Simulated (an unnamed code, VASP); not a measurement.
## Two plane-wave programs on Sn

```
Sn
1.0
     0.00000    3.23808    3.23808
     3.23808    0.00000    3.23808
     3.23808    3.23808    0.00000
Sn
2
Cartesian
  3.2381 3.2381 3.2381
  4.8571 4.8571 4.8571
```

Alike in both runs: task single point; functional LDA; k mesh 9 × 9 × 9; occupations fermi-dirac, width 0.2 eV; no spin polarisation.

```csv
,VASP,unnamed code
version,VASP 6.6.1,unnamed code
potentials or method,"VASP PAW LDA potentials, release 64 (Sn_d), cutoff 520 eV","plane waves (420 eV) with PAW, scalar-relativistic"
valence electrons in the cell,28,28
```

|  | VASP | unnamed code | unnamed code less VASP |
| --- | --- | --- | --- |
| pressure (GPa) | 0.1 | 0.1 | -0.01 |

LDA's correlation is that of Perdew and Zunger in VASP and of Perdew and Wang (1992) in the unnamed code.

Time and hardware:

|  | VASP | unnamed code |
| --- | --- | --- |
| wall time | not given | 0.93 s |
| run on | 1 core | 2 threads |
| processor | Intel Xeon Platinum 8488C (Sapphire Rapids) | Intel Xeon 6975P-C (Granite Rapids) |
| launch command | `mpirun -np 1 vasp_std > vasp.out` | `dft run input.yaml --threads 2 --pin off --max-ram 5120MiB --backend cpu --events-out ev --progress --plain --runs-dir out` |

Each run was timed once on a host shared with other jobs, which can slow it. A run may also have computed things that aren't shown. The unnamed code was a development build.
